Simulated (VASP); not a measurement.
# Si16Ge (a cell with a defect): single point with PBEsol

Si16Ge (a cell with a defect):

```xyz
17
Lattice="0.0000 5.4300 5.4300 5.4300 0.0000 5.4300 5.4300 5.4300 0.0000" Properties=species:S:1:pos:R:3 pbc="T T T"
Si    0.0406   -0.0406   -0.0406
Si    1.4069    1.3582    1.3582
Si    2.7074    2.7244   -0.0080
Si    4.0733    4.0256    1.3579
Si    2.7074   -0.0080    2.7244
Si    4.0733    1.3579    4.0256
Si    5.4386    2.7232    2.7233
Si    6.7878    4.0727    4.0727
Si    0.0438    2.7589    2.7589
Si    1.3615    4.0751    4.0752
Si    2.6753    5.3902    2.7549
Si    4.0735    6.7883    4.1214
Si    2.6754    2.7549    5.3902
Si    4.0735    4.1214    6.7883
Si    5.4395    5.4223    5.4223
Si    6.7412    6.7880    6.7880
Ge    9.5086    6.7915    6.7916
```

- Program: VASP 6.6.1
- Task: single point
- Functional: PBEsol
- Potentials or basis: VASP PAW PBE potentials, release 64 (Si, Ge_d)
- Cutoff: 410 eV
- k mesh: 2 × 2 × 2
- Occupations: fermi-dirac, width 0.02 eV
- Spin: no spin polarisation
- Dipole correction: no
- Further INCAR settings: ALGO = Normal; EDIFF = 1e-06; NBANDS = 53

- Pressure: 4.7 GPa
- Largest force: 0.022 eV/Å
- Band gap on the k mesh: zero (bands 39 and 40 overlap by 0.31 eV)

Forces on the atoms (eV/Å):
```
Si   0.003  0.008  0.008
Si  -0.010  0.000  0.000
Si   0.001 -0.001  0.001
Si  -0.002  0.004 -0.002
Si   0.001  0.001 -0.001
Si  -0.002 -0.002  0.004
Si   0.001  0.001  0.001
Si  -0.001 -0.001 -0.001
Si   0.006  0.003  0.003
Si  -0.004 -0.003 -0.003
Si   0.010  0.008  0.001
Si  -0.001  0.000 -0.008
Si   0.010  0.001  0.008
Si  -0.001 -0.008  0.000
Si   0.000  0.001  0.001
Si   0.003 -0.001 -0.001
Ge  -0.015 -0.011 -0.011
```

Levels at points of the mesh, in eV from the Fermi level:
| k point | band 37 | band 38 | band 39 | band 40 | band 41 | band 42 |
| --- | --- | --- | --- | --- | --- | --- |
| (0.00, 0.00, 0.00) | -0.72 | -0.72 | -0.24 | -0.24 | -0.23 | 0.00 |
| (0.50, 0.00, 0.00) | -1.38 | -1.38 | -0.31 | 0.52 | 0.53 | 0.87 |
| (0.00, 0.50, 0.00) | -1.38 | -1.38 | -0.30 | 0.52 | 0.53 | 0.87 |
| (0.00, 0.00, 0.50) | -1.38 | -1.38 | -0.30 | 0.52 | 0.53 | 0.87 |
| (0.50, 0.50, 0.50) | -1.38 | -1.38 | -0.31 | 0.53 | 0.53 | 0.87 |
| (0.50, 0.50, 0.00) | -1.82 | -1.26 | 0.07 | 0.81 | 1.06 | 1.07 |
| (0.00, 0.50, 0.50) | -1.82 | -1.26 | 0.07 | 0.81 | 1.06 | 1.07 |
| (0.50, 0.00, 0.50) | -1.82 | -1.26 | 0.07 | 0.81 | 1.06 | 1.07 |

Wall time 96 s on 1 thread of Intel Xeon 8481C, on a shared host, peak memory 0.41 GiB.

Caveat: the k points lie up to 0.50 Å⁻¹ apart; the PAW data sets were made with another functional, which shifts forces and pressure a little.
